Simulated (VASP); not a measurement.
Set up this calculation in VASP 6.6.1, as the native input.

```yaml
Task: single point
Functional: r2SCAN
Potentials_or_basis: VASP PAW PBE potentials, release 64 (N)
Cutoff: 520 eV
k_mesh: 6 × 6 × 4
Occupations: gaussian, width 0.05 eV
Spin: collinear spin, ferromagnetic start
Starting_moments: "[3.2, 3.2] μB"
Dipole_correction: no
Further_INCAR_settings: ALGO = Normal; EDIFF = 1e-07; NBANDS = 16
```

Crystal: N.

```xyz
2
Lattice="3.6290 0.0000 0.0000 -1.8145 3.1428 0.0000 0.0000 0.0000 5.8900" Properties=species:S:1:pos:R:3 pbc="T T T"
N     0.0000    1.8952    1.4725
N     1.8145    1.0476    4.4175
```

This cell differs from its parent crystal: +0.000) A along y and z.

The input as run:

POSCAR

```
N
1.0
    3.6290016496      0.0000000000      0.0000000000
   -1.8145008248      3.1428076190      0.0000000000
    0.0000000000      0.0000000000      5.8900000000
N
2
Direct
    0.3015146501      0.6030293003      0.2500000000
    0.6666666667      0.3333333333      0.7500000000
```

INCAR.step1

```
PREC = Accurate ; ENCUT = 520
ISMEAR = 0 ; SIGMA = 0.05
LREAL = False ; LASPH = True
NELM = 150 ; ISPIN = 2
MAGMOM = 3.2 3.2 ; NBANDS = 16
GGA = PE ; ALGO = Normal
EDIFF = 1E-4 ; LWAVE = True
LCHARG = False
```

INCAR.step2

```
PREC = Accurate ; ENCUT = 520
EDIFF = 1E-7 ; ISMEAR = 0
SIGMA = 0.05 ; LREAL = False
LASPH = True ; NELM = 150
ALGO = Normal ; ISIF = 2
LWAVE = False ; LCHARG = True
ISPIN = 2 ; MAGMOM = 3.2 3.2
LORBIT = 11 ; METAGGA = R2SCAN
LMIXTAU = True ; LELF = True
LVHAR = True ; NBANDS = 16
ISTART = 1
```

KPOINTS

```
Automatic mesh
0
Gamma
  6 6 4
```

Potentials or basis: VASP PAW PBE potentials, release 64 (N).

Run with:

```console
$ cat potpaw_PBE.64/N/POTCAR > POTCAR
$ cp INCAR.step1 INCAR
$ mpirun -np 1 vasp_std > vasp.out
$ cp INCAR.step2 INCAR
$ mpirun -np 1 vasp_std > vasp.out
```

Results of the run:

```
Pressure                                              : 0.2 GPa
Largest force                                         : 0.008 eV/Å
Band gap on the k mesh                                : 3.91 eV
Net moment                                            : 6.00 μB per cell
Site moments                                          : N +1.99 μB
Valence electrons inside the program's atomic spheres : N 3.30
```

Caveat: the cell differs from its parent crystal (+0.000) A along y and z); the nearest neighbours stand farther apart than a usual bond; the PAW data sets were made with another functional, which shifts forces and pressure a little.

It took 8.2 min on 1 thread of AMD EPYC 7R13, with other jobs on the host, peak memory 0.25 GiB.
